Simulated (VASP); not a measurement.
Wanted: the native input for a VASP 6.6.1 run.

| Property | Result |
| --- | --- |
| Task | single point |
| Functional | r2SCAN |
| Dispersion | rVV10 |
| Potentials or basis | VASP PAW PBE potentials, release 64 (As) |
| Cutoff | 440 eV |
| k mesh | 12 × 12 × 1 |
| Occupations | gaussian, width 0.04 eV |
| Spin | no spin polarisation |
| Dipole correction | yes |
| Further INCAR settings | ALGO = Normal; EDIFF = 1e-06; NBANDS = 12 |

System: As, a slab with vacuum.

```
CELL_PARAMETERS angstrom
3.55956 0.00000 0.00000
-1.77978 3.08267 0.00000
0.00000 0.00000 29.71120
ATOMIC_POSITIONS crystal
As 0.33333 0.66667 0.69725
As 0.66667 0.33333 0.74519
```

The input as run:

POSCAR

```
As
1.0
    3.5595566216      0.0000000000      0.0000000000
   -1.7797783108      3.0826664605      0.0000000000
    0.0000000000      0.0000000000     29.7111990002
As
2
Direct
    0.3333333333      0.6666666667      0.6972496966
    0.6666666667      0.3333333333      0.7451918819
```

INCAR.step1

```
SYSTEM = As
PREC     = Accurate       ! precision mode
ENCUT    = 440            ! plane-wave cutoff, eV
ISMEAR   = 0              ! smearing method
SIGMA    = 0.04           ! smearing width, eV
LREAL    = .FALSE.        ! projectors in reciprocal space
LASPH    = .TRUE.         ! aspherical terms in the spheres
NELM     = 120            ! most SCF steps
LDIPOL   = .TRUE.       
IDIPOL   = 3            
DIPOL    = 0.5 0.5 0.721
NBANDS   = 12             ! bands
GGA      = PE             ! functional
ALGO     = Normal         ! electronic algorithm
EDIFF    = 1E-5           ! SCF threshold, eV
LWAVE    = .TRUE.         ! write WAVECAR
LCHARG   = .FALSE.        ! write CHGCAR
GGA_COMPAT= .FALSE.      
NELMDL   = -8
```

INCAR.step2

```
SYSTEM = As
PREC     = Accurate       ! precision mode
ENCUT    = 440            ! plane-wave cutoff, eV
EDIFF    = 1E-6           ! SCF threshold, eV
ISMEAR   = 0              ! smearing method
SIGMA    = 0.04           ! smearing width, eV
LREAL    = .FALSE.        ! projectors in reciprocal space
LASPH    = .TRUE.         ! aspherical terms in the spheres
NELM     = 120            ! most SCF steps
ALGO     = Normal         ! electronic algorithm
ISIF     = 2              ! what is computed and relaxed
LWAVE    = .FALSE.        ! write WAVECAR
LCHARG   = .TRUE.         ! write CHGCAR
LDIPOL   = .TRUE.       
IDIPOL   = 3            
DIPOL    = 0.5 0.5 0.721
METAGGA  = R2SCAN         ! meta-GGA
LMIXTAU  = .TRUE.       
LUSE_VDW = .TRUE.       
IVDW_NL  = 2            
BPARAM   = 11.95        
CPARAM   = 0.0093       
LELF     = .TRUE.         ! ELF
LVHAR    = .TRUE.       
LVACPOTAV= .TRUE.       
NBANDS   = 12             ! bands
ISTART   = 1            
GGA_COMPAT= .FALSE.
```

KPOINTS

```
Automatic mesh
0
G
  12 12 1
  0 0 0
```

Potentials or basis: VASP PAW PBE potentials, release 64 (As).

Run with:

```sh
$ cat potpaw_PBE.64/As/POTCAR > POTCAR
$ cp INCAR.step1 INCAR
$ mpirun -np 1 vasp_std > vasp.out
$ cp INCAR.step2 INCAR
$ mpirun -np 1 vasp_std > vasp.out
```

Results of the run:

The largest force is 0.621 eV/Å and the band gap on the k mesh is 1.69 eV (least direct gap 2.47 eV).

Caveat: the PAW data sets were made with another functional, which shifts forces and pressure a little.

It took 6 min on 1 thread of Intel Xeon 8481C (shared host), peak memory 0.81 GiB.
